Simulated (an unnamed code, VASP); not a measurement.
C in VASP and in the unnamed code

File INCAR:

```
PREC = Accurate
ENCUT = 520
EDIFF = 1E-7
ISMEAR = -1
SIGMA = 0.08
LREAL = F
LASPH = T
NELM = 60
ALGO = Normal
ISIF = 2
LWAVE = F
LCHARG = T
GGA = PE
LELF = T
LVHAR = T
NBANDS = 11
```

The input KPOINTS:

```
regular mesh
0
Gamma
  20 20 20
```

Contents of POSCAR:

```
C
1.0
    0.0356680000      1.8012340000      1.8012340000
    1.8012340000      0.0356680000      1.8012340000
    1.8012340000      1.8012340000      0.0356680000
C
2
Direct
    0.5000000000      0.5000000000      0.5000000000
    0.7500000000      0.7500000000      0.7500000000
```

Input for the unnamed code:

```yaml
crystal:
  lattice:
    - [0.035668, 1.801234, 1.801234]
    - [1.801234, 0.035668, 1.801234]
    - [1.801234, 1.801234, 0.035668]
  atoms:
    - { symbol: C, position: [0.5, 0.5, 0.5] }
    - { symbol: C, position: [0.75, 0.75, 0.75] }
kpoints:
  mp_grid: { grid: [20, 20, 20] }
  band_path:
    path:
      - [0.0, 0.0, 0.0]
      - [0.5, 0.5, 0.5]
      - [0.2451701269, 0.5, 0.7548298731]
      - [-0.2451701269, 0.2451701269, 0.5]
      - [0.0, 0.0, 0.5]
      - [0.0, 0.0, 0.0]
      - [-0.3725850634, 0.0, 0.3725850634]
      - [0.0, 0.3725850634, 0.6274149366]
      - [0.0, 0.5, 0.5]
    npoints: 5
scf:
  occupations: { method: fermi_dirac, width: 0.08 }
hamiltonian:
  xc: pbe
  pseudopotentials: { kind: all_electron, lapw: { basis_error: 0.0005 } }
output:
  forces: true
  stress: true
  eigenvalues: true
```

Change from the starting cell: equal xy, yz and zx shear strains of +2 %.

Alike in both runs: task single point; functional PBE; k mesh 20 × 20 × 20; occupations fermi-dirac, width 0.08 eV; no spin polarisation.

|  | VASP | unnamed code |
| --- | --- | --- |
| version | VASP 6.6.1 | unnamed code |
| potentials or method | VASP PAW PBE potentials, release 64 (C), cutoff 520 eV | all-electron LAPW, scalar-relativistic |

|  | VASP | unnamed code | unnamed code less VASP |
| --- | --- | --- | --- |
| gap on the k mesh at the Fermi level (eV) | 4.09 | 4.10 | +0.008 |
| pressure (GPa) | 3.1 | 2.4 | -0.71 |
| traceless stress, the component that is largest in VASP (GPa) | -11.14 | -11.09 | +0.053 |
| rms of the force components (eV/Å) | 0.034 | 0.029 | -0.0052 |

Atom by atom the forces differ by 0.005 eV/Å (rms over components). The unnamed code ran all-electron here, and VASP with PAW potentials.

Time and hardware:

- unnamed code: 27 s of wall time on 1 thread of an Intel Xeon 6975P-C (Granite Rapids), started by `dft run input.yaml --threads 1 --pin off --max-ram 3072MiB --backend cpu --events-out ev --progress --plain --runs-dir out`.

Each time is that of a single run on a host shared with other jobs, which can slow it. A run may also have computed things that aren't shown. The unnamed code was a development build. These times show the scale of the cost.
